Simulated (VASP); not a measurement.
# Ge2HS2 in VASP: a series of runs

Runs on Ge2HS2. Level: PBE. Tasks: single point.

Everything below comes from runs of VASP 6.6.1. Logs are shortened: lines on timing, memory, paths and dates and some standing lists are left out, and cuts for length are marked.

## Step 1: The cell of the first run

The cell holds a wire or tube with vacuum around it, 10 atoms: a = 21.500 Å, b = 10.700 Å, c = 3.494 Å, α = 90.00°, β = 90.00°, γ = 90.00°.

## Step 2: Single point, PBE

File INCAR:

```
SYSTEM = Ge2HS2
PREC = Accurate
ENCUT = 410
EDIFF = 1E-6
ISMEAR = 0
SIGMA = 0.05
LREAL = .False.
LASPH = .True.
NELM = 120
ALGO = Normal
ISIF = 2
LWAVE = .False.
LCHARG = .False.
GGA = PE
NBANDS = 52
GGA_COMPAT = .False.
```

File KPOINTS:

```
Automatic mesh
0
Gamma
  1 1 15
  0 0 0
```

File POSCAR:

```
Ge2HS2
1.0
   21.5000000000      0.0000000000      0.0000000000
    0.0000000000     10.7000000000      0.0000000000
    0.0000000000      0.0000000000      3.4942930237
Ge S H
4 4 2
Direct
    0.3086621236      0.4367836088      0.5000000000
    0.4494131248      0.4367836088      0.0000000000
    0.5901641261      0.4367836088      0.5000000000
    0.7309151273      0.4367836088      0.0000000000
    0.2617451231      0.5632163912      0.0000000000
    0.4024961244      0.5632163912      0.5000000000
    0.5432471256      0.5632163912      0.0000000000
    0.6839981269      0.5632163912      0.5000000000
    0.7904057289      0.5169417841      0.0000000000
    0.2095942711      0.4929478609      0.0000000000
```

Potentials or basis: VASP PAW PBE potentials, release 64 (Ge_d, S, H).

Started as:

```
$ cat potpaw_PBE.64/Ge_d/POTCAR potpaw_PBE.64/S/POTCAR potpaw_PBE.64/H/POTCAR > POTCAR
$ mpirun -np 1 vasp_std > vasp.out
```

OUTCAR:

```text
SYSTEM = Ge2HS2
   PREC = Accurate
   ENCUT = 410
   EDIFF = 1E-6
   ISMEAR = 0
   LREAL = .False.
   LASPH = .True.
   NELM = 120
   ISIF = 2
   GGA = PE

 ion  position               nearest neighbor table
   1  0.309  0.437  0.500-   6 2.43   5 2.43   5 2.43
   2  0.449  0.437  0.000-   7 2.43   6 2.43   6 2.43
   3  0.590  0.437  0.500-   8 2.43   7 2.43   7 2.43
   4  0.731  0.437  0.000-   9 1.54   8 2.43   8 2.43
   5  0.262  0.563  0.000-  10 1.35   1 2.43   1 2.43
   6  0.402  0.563  0.500-   1 2.43   2 2.43   2 2.43
   7  0.543  0.563  0.000-   2 2.43   3 2.43   3 2.43
   8  0.684  0.563  0.500-   3 2.43   4 2.43   4 2.43
   9  0.790  0.517  0.000-   4 1.54
  10  0.210  0.493  0.000-   5 1.35

  LATTYP: Found a simple orthorhombic cell.
 ALAT       =     3.4942930237
 B/A-ratio  =     3.0621358677
 C/A-ratio  =     6.1528898275

  Lattice vectors:

 A1 = (   0.0000000000,   0.0000000000,  -3.4942930237)
 A2 = (   0.0000000000,  10.7000000000,   0.0000000000)
 A3 = (  21.5000000000,   0.0000000000,   0.0000000000)

Analysis of symmetry for initial positions (statically):
=====================================================================
 Subroutine PRICEL returns:
 Original cell was already a primitive cell.

 Routine SETGRP: Setting up the symmetry group for a
 simple orthorhombic supercell.

 Subroutine GETGRP returns: Found  2 space group operations
 (whereof  2 operations were pure point group operations)
 out of a pool of  8 trial point group operations.

The static configuration has the point symmetry C_1h.

Analysis of symmetry for dynamics (positions and initial velocities):
=====================================================================
 Subroutine PRICEL returns:
 Original cell was already a primitive cell.

 Routine SETGRP: Setting up the symmetry group for a
 simple orthorhombic supercell.

 Subroutine GETGRP returns: Found  2 space group operations
 (whereof  2 operations were pure point group operations)
 out of a pool of  8 trial point group operations.

The dynamic configuration has the point symmetry C_1h.

 Subroutine INISYM returns: Found  2 space group operations
 (whereof  2 operations are pure point group operations),
 and found     1 'primitive' translations

----------------------------------------------------------------------------------------

                                     Primitive cell

  volume of cell :     803.8621

  direct lattice vectors                    reciprocal lattice vectors
    21.500000000  0.000000000  0.000000000     0.046511628  0.000000000  0.000000000
     0.000000000 10.700000000  0.000000000     0.000000000  0.093457944  0.000000000
     0.000000000  0.000000000  3.494293024     0.000000000  0.000000000  0.286180922

  length of vectors
    21.500000000 10.700000000  3.494293024     0.046511628  0.093457944  0.286180922

  position of ions in fractional coordinates (direct lattice)
     0.308662124  0.436783609  0.500000000
     0.449413125  0.436783609  0.000000000
     0.590164126  0.436783609  0.500000000
     0.730915127  0.436783609  0.000000000
     0.261745123  0.563216391  0.000000000
     0.402496124  0.563216391  0.500000000
     0.543247126  0.563216391  0.000000000
     0.683998127  0.563216391  0.500000000
     0.790405729  0.516941784  0.000000000
     0.209594271  0.492947861  0.000000000

  ion indices of the primitive-cell ions
   primitive index   ion index
                 1           1
                 2           2
                 3           3
                 4           4
                 5           5
                 6           6
                 7           7
                 8           8
                 9           9
                10          10

----------------------------------------------------------------------------------------

 KPOINTS: Automatic mesh

Automatic generation of k-mesh.
 Grid dimensions read from file:
 generate k-points for:    1    1   15

 Generating k-lattice:

  Cartesian coordinates                     Fractional coordinates (reciprocal lattice)
     0.046511628  0.000000000  0.000000000     1.000000000  0.000000000  0.000000000
     0.000000000  0.093457944  0.000000000     0.000000000  1.000000000  0.000000000
     0.000000000  0.000000000  0.019078728     0.000000000  0.000000000  0.066666667

  Length of vectors
     0.046511628  0.093457944  0.019078728

  Shift w.r.t. Gamma in fractional coordinates (k-lattice)
     0.000000000  0.000000000  0.000000000

 Subroutine IBZKPT returns following result:
 ===========================================

 Found      8 irreducible k-points:

 Following reciprocal coordinates:
            Coordinates               Weight
  0.000000  0.000000  0.000000      1.000000
  0.000000  0.000000  0.066667      2.000000
  0.000000  0.000000  0.133333      2.000000
  0.000000  0.000000  0.200000      2.000000
  0.000000  0.000000  0.266667      2.000000
  0.000000  0.000000  0.333333      2.000000
  0.000000  0.000000  0.400000      2.000000
  0.000000  0.000000  0.466667      2.000000
   k-points           NKPTS =      8   k-points in BZ     NKDIM =      8   number of bands    NBANDS=     52
   number of dos      NEDOS =    301   number of ions     NIONS =     10
   total plane-waves  NPLWV = 248832
   dimension x,y,z NGX =   144 NGY =   72 NGZ =   24
   dimension x,y,z NGXF=   288 NGYF=  144 NGZF=   48
   ions per type =               4   4   2
   NGX,Y,Z   is equivalent  to a cutoff of  11.13, 11.19, 11.42 a.u.
   NGXF,Y,Z  is equivalent  to a cutoff of  22.27, 22.37, 22.84 a.u.
 SYSTEM =  Ge2HS2
   PREC   = accura    normal or accurate (medium, high low for compatibility)
   ISTART =      0    job   : 0-new  1-cont  2-samecut
   ICHARG =      2    charge: 1-file 2-atom 10-const
   ISPIN  =      1    spin polarized calculation?
   LNONCOLLINEAR =      F non collinear calculations
   LSORBIT =      F    spin-orbit coupling
   LASPH  =      T    aspherical Exc in radial PAW
   ENCUT  =  410.0 eV  30.13 Ry    5.49 a.u.  35.50 17.67  5.77*2*pi/ulx,y,z
   NELM   =    120;   NELMIN=  2; NELMDL= -5     # of ELM steps
   EDIFF  = 0.1E-05   stopping-criterion for ELM
   LREAL  =      F    real-space projection
   EDIFFG = 0.1E-04   stopping-criterion for IOM
   NSW    =      0    number of steps for IOM
   IBRION =     -1    ionic relax: 0-MD 1-quasi-New 2-CG
   NFREE  =      0    steps in history (QN), initial steepest desc. (CG)
   ISIF   =      2    stress and relaxation
   ISYM   =      2    0-nonsym 1-usesym 2-fastsym
   POTIM  = 0.5000    time-step for ionic-motion
   TEBEG  =    0.0;   TEEND  =   0.0 temperature during run
   PSTRESS=    0.0 pullay stress
   NELECT =      82.0000    total number of electrons
   NUPDOWN=      -1.0000    fix difference up-down
   EMIN   =  10.00;   EMAX   =-10.00  energy-range for DOS
   EFERMI =   0.00;   METHOD = LEGACY
   ISMEAR =     0;   SIGMA  =   0.05  broadening in eV -4-tet -1-fermi 0-gaus
   EFERMI_NEDOS =   21; number of points for ismear=-14 and -15
   IALGO  =     38    algorithm
   IMIX   =      4    mixing-type and parameters
     AMIX     =   0.40;   BMIX     =  1.00
     AMIX_MAG =   1.60;   BMIX_MAG =  1.00
  volume/ion in A,a.u.               =      80.39       542.47
  Fermi-wavevector in a.u.,A,eV,Ry     =   0.764925  1.445499  7.960911  0.585110
  Thomas-Fermi vector in A             =   1.864934
   LORBIT       =      0    0 simple, 1 ext, 2 COOP (PROOUT), +10 PAW based schemes
   GGA     = PE    functional components
   LHFCALC =     F    Hartree Fock is set to
   AEXX    =    0.0000 exact exchange contribution
   IVDW    =     0    specifies the selected vdW correction
   LEPSILON=     F    determine dielectric tensor
   LRPA    =     F    only Hartree local field effects (RPA)
 non-spin polarized calculation
 Gauss-broadening in eV      SIGMA  =   0.05
  energy-cutoff  :      410.00
  volume of cell :      803.86
 maximum number of plane-waves:     15193
 NGX is ok and might be reduce to   144

 number of electron      82.0000004 magnetization

 Free energy of the ion-electron system (eV)
  ---------------------------------------------------
  ext. energy  EPLUGINS =         0.00000000
  ---------------------------------------------------
  free energy    TOTEN  =       -41.88727005 eV

  energy without entropy =      -41.88726900  energy(sigma->0) =      -41.88726953

 E-fermi :  -2.2167     XC(G=0):  -3.1588

 val. band max:       -2.3673101566   @ k =   0.0000   0.0000   0.2000
 cond. band min:      -2.0733476072   @ k =   0.0000   0.0000   0.0000
 fundamental gap:      0.2939625494
 Fermi energy:        -2.2166886232

 k-point     1 :       0.0000    0.0000    0.0000
  band No.  band energies     occupation
      1     -28.4261      2.00000
      2     -28.4233      2.00000
      3     -28.3470      2.00000
      4     -28.3432      2.00000
      5     -28.3185      2.00000
      6     -27.5269      2.00000
[... 44 lines left out ...]
     51       1.4075      0.00000
     52       1.4943      0.00000

 k-point     2 :       0.0000    0.0000    0.0667
  band No.  band energies     occupation
      1     -28.4258      2.00000
      2     -28.4233      2.00000
      3     -28.3473      2.00000
      4     -28.3431      2.00000
      5     -28.3183      2.00000
      6     -27.5263      2.00000
[... 44 lines left out ...]
     51       1.3815      0.00000
     52       1.4517      0.00000
[... 273 lines left out ...]
     51       1.6982      0.00000
     52       1.8978      0.00000

 k-point     8 :       0.0000    0.0000    0.4667
  band No.  band energies     occupation
      1     -28.4381      2.00000
      2     -28.4053      2.00000
      3     -28.3546      2.00000
      4     -28.3409      2.00000
      5     -28.3141      2.00000
      6     -27.5365      2.00000
[... 44 lines left out ...]
     51       1.5309      0.00000
     52       1.9082      0.00000

------------------------ aborting loop because EDIFF is reached ----------------------------------------

  FORCE on cell =-STRESS in cart. coord.  units (eV):
  Direction    XX          YY          ZZ          XY          YZ          ZX
  --------------------------------------------------------------------------------------
  -------------------------------------------------------------------------------------
  Total       -2.4072351      1.2078381      2.5654894     -2.1363521      0.0000000      0.0000000
  in kB       -4.7978595      2.4073418      5.1132762     -4.2579628      0.0000000      0.0000000
  external PRESSURE =       0.9075862 kB  Pullay stress =       0.0000000 kB

 VOLUME and BASIS-vectors are now :
 -----------------------------------------------------------------------------
  energy-cutoff  :      410.00
  volume of cell :      803.86
      direct lattice vectors                 reciprocal lattice vectors
    21.500000000  0.000000000  0.000000000     0.046511628  0.000000000  0.000000000
     0.000000000 10.700000000  0.000000000     0.000000000  0.093457944  0.000000000
     0.000000000  0.000000000  3.494293024     0.000000000  0.000000000  0.286180922

 POSITION                                       TOTAL-FORCE (eV/Angst)
 -----------------------------------------------------------------------------------
      6.63624      4.67358      1.74715         0.856391     -0.279062      0.000000
      9.66238      4.67358      0.00000         0.635400     -0.078325      0.000000
     12.68853      4.67358      1.74715         0.801366     -0.151636      0.000000
     15.71468      4.67358      0.00000        -0.843864     -0.797907      0.000000
      5.62752      6.02642      0.00000        -0.156687      0.557967      0.000000
      8.65367      6.02642      1.74715        -0.690063      0.124127      0.000000
     11.67981      6.02642      0.00000        -0.703105      0.125396      0.000000
     14.70596      6.02642      1.74715        -0.381811     -0.037945      0.000000
     16.99372      5.53128      0.00000         0.634378      0.591626      0.000000
      4.50628      5.27454      0.00000        -0.152003     -0.054241      0.000000
 -----------------------------------------------------------------------------------
    total drift:                               -0.000048      0.006686     -0.000025

  FREE ENERGIE OF THE ION-ELECTRON SYSTEM (eV)
  ---------------------------------------------------
  free  energy   TOTEN  =       -41.8872700495 eV

  energy  without entropy=      -41.8872690048  energy(sigma->0) =      -41.88726953
```

It took 7.3 min on 1 thread of Oxide Virtual Turin-like, shared host; peak memory 0.6 GiB.

Results:

```yaml
Free_energy: -41.8873 eV
Largest_force: 1.161 eV/Å
Band_gap_on_the_k_mesh: 0.29 eV (least direct gap 0.41 eV)
```

Forces in eV/Å, atoms in the order of the input:
```
Ge   0.856 -0.279  0.000
Ge   0.635 -0.078  0.000
Ge   0.801 -0.152  0.000
Ge  -0.844 -0.798  0.000
S   -0.157  0.558  0.000
S   -0.690  0.124  0.000
S   -0.703  0.125  0.000
S   -0.382 -0.038  0.000
H    0.634  0.592  0.000
H   -0.152 -0.054  0.000
```

Levels at points of the mesh, in eV from the valence-band top:
| k point | band 37 | band 38 | band 39 | band 40 | band 41 | band 42 | band 43 | band 44 | band 45 | band 46 |
| --- | --- | --- | --- | --- | --- | --- | --- | --- | --- | --- |
| (0.00, 0.00, 0.00) | -2.04 | -1.56 | -1.20 | -1.11 | -0.11 | 0.29 | 1.20 | 1.54 | 2.01 | 2.49 |

## Step 3: Single point, PBE

This run uses another cell than the first one.

File INCAR:

```
  PREC = Accurate
  ENCUT = 410
  EDIFF = 1E-6
  ISMEAR = 0
  SIGMA = 0.05
  LREAL = F
  LASPH = T
  NELM = 120
  ALGO = Normal
  ISIF = 2
  LWAVE = F
  LCHARG = T
  GGA = PE
  LELF = T
  LVHAR = T
  NBANDS = 52
  GGA_COMPAT = F
```

File KPOINTS:

```
Automatic mesh
0
Gamma
  1 1 15
```

File POSCAR:

```
Ge2HS2
1.0
   21.5000000000      0.0000000000      0.0000000000
    0.0000000000     10.7000000000      0.0000000000
    0.0000000000      0.0000000000      3.5708728786
Ge S H
4 4 2
Direct
    0.3246938551      0.4342757693      0.5000000000
    0.4533593399      0.4708936504      0.0000000000
    0.5886678134      0.4593911666      0.5000000000
    0.7123712528      0.4206960391      0.0000000000
    0.2640827285      0.5435061772      0.0000000000
    0.4006014060      0.5921175527      0.5000000000
    0.5423636286      0.5947549184      0.0000000000
    0.6837969328      0.5669665377      0.5000000000
    0.7821694592      0.4717737353      0.0000000000
    0.2185345857      0.4555140983      0.0000000000
```

Potentials or basis: VASP PAW PBE potentials, release 64 (Ge_d, S, H).

Started as:

```
$ cat potpaw_PBE.64/Ge_d/POTCAR potpaw_PBE.64/S/POTCAR potpaw_PBE.64/H/POTCAR > POTCAR
$ mpirun -np 1 vasp_std > vasp.out
```

OUTCAR:

```text
PREC = Accurate
   ENCUT = 410
   EDIFF = 1E-6
   ISMEAR = 0
   LREAL = F
   LASPH = T
   NELM = 120
   ISIF = 2
   GGA = PE

 ion  position               nearest neighbor table
   1  0.325  0.434  0.500-   6 2.35   5 2.50   5 2.50
   2  0.453  0.471  0.000-   7 2.33   6 2.48   6 2.48
   3  0.589  0.459  0.500-   8 2.35   7 2.51   7 2.51
   4  0.712  0.421  0.000-   9 1.60   8 2.45   8 2.45
   5  0.264  0.544  0.000-  10 1.36   1 2.50   1 2.50
   6  0.401  0.592  0.500-   1 2.35   2 2.48   2 2.48
   7  0.542  0.595  0.000-   2 2.33   3 2.51   3 2.51
[... 644 lines left out ...]
  external PRESSURE =      -0.9115581 kB  Pullay stress =       0.0000000 kB

 VOLUME and BASIS-vectors are now :
 -----------------------------------------------------------------------------
  energy-cutoff  :      410.00
  volume of cell :      821.48
      direct lattice vectors                 reciprocal lattice vectors
    21.500000000  0.000000000  0.000000000     0.046511628  0.000000000  0.000000000
     0.000000000 10.700000000  0.000000000     0.000000000  0.093457944  0.000000000
     0.000000000  0.000000000  3.570872879     0.000000000  0.000000000  0.280043573

 POSITION                                       TOTAL-FORCE (eV/Angst)
 -----------------------------------------------------------------------------------
      6.98092      4.64675      1.78544         0.009172     -0.000959      0.000000
      9.74723      5.03856      0.00000         0.009081      0.006848      0.000000
     12.65636      4.91549      1.78544         0.007420     -0.010418      0.000000
     15.31598      4.50145      0.00000         0.009015      0.014242      0.000000
      5.67778      5.81552      0.00000        -0.052818     -0.046772      0.000000
      8.61293      6.33566      1.78544        -0.002280      0.000345      0.000000
     11.66082      6.36388      0.00000        -0.015804      0.000864      0.000000
     14.70163      6.06654      1.78544        -0.000014     -0.007266      0.000000
     16.81664      5.04798      0.00000        -0.018077     -0.005627      0.000000
      4.69849      4.87400      0.00000         0.054305      0.048743      0.000000
 -----------------------------------------------------------------------------------
    total drift:                               -0.000198      0.001647     -0.000007

  FREE ENERGIE OF THE ION-ELECTRON SYSTEM (eV)
  ---------------------------------------------------
  free  energy   TOTEN  =       -42.1129250399 eV

  energy  without entropy=      -42.1129250399  energy(sigma->0) =      -42.11292504
```

OSZICAR:

```text
N       E                     dE             d eps       ncg     rms          rms(c)
DAV:   1     0.633461201349E+03    0.63346E+03   -0.32863E+04   976   0.143E+03
DAV:   2     0.685953060706E+02   -0.56487E+03   -0.54721E+03  1092   0.310E+02
DAV:   3    -0.365531542917E+02   -0.10515E+03   -0.10287E+03  1124   0.152E+02
DAV:   4    -0.433509442110E+02   -0.67978E+01   -0.67112E+01  1008   0.458E+01
[... 18 lines left out ...]
DAV:  23    -0.421129001647E+02   -0.12379E-04   -0.50607E-07   704   0.262E-03    0.154E-03
DAV:  24    -0.421129155139E+02   -0.15349E-04   -0.78069E-07   660   0.189E-03    0.749E-04
DAV:  25    -0.421129200258E+02   -0.45119E-05   -0.13785E-07   640   0.112E-03    0.370E-04
DAV:  26    -0.421129240702E+02   -0.40444E-05   -0.24475E-07   660   0.103E-03    0.246E-04
DAV:  27    -0.421129250399E+02   -0.96973E-06   -0.51600E-08   656   0.689E-04
   1 F= -.42112925E+02 E0= -.42112925E+02  d E =-.787181E-13
```

It took 9.7 min on 1 thread of Oxide Virtual Turin-like, shared host; peak memory 0.61 GiB.

Results:

| Property | Result |
| --- | --- |
| Free energy | -42.1129 eV |
| Largest force | 0.073 eV/Å |
| Band gap on the k mesh | 1.40 eV (least direct gap 1.47 eV) |

Forces in eV/Å, atoms in the order of the input:
```
Ge   0.009 -0.001  0.000
Ge   0.009  0.007  0.000
Ge   0.007 -0.010  0.000
Ge   0.009  0.014  0.000
S   -0.053 -0.047  0.000
S   -0.002  0.000  0.000
S   -0.016  0.001  0.000
S    0.000 -0.007  0.000
H   -0.018 -0.006  0.000
H    0.054  0.049  0.000
```

Levels at points of the mesh, in eV from the valence-band top:
```tsv
k point	band 39	band 40	band 41	band 42	band 43	band 44
(0.00, 0.00, 0.00)	-0.97	-0.61	-0.07	1.40	1.97	2.68
```
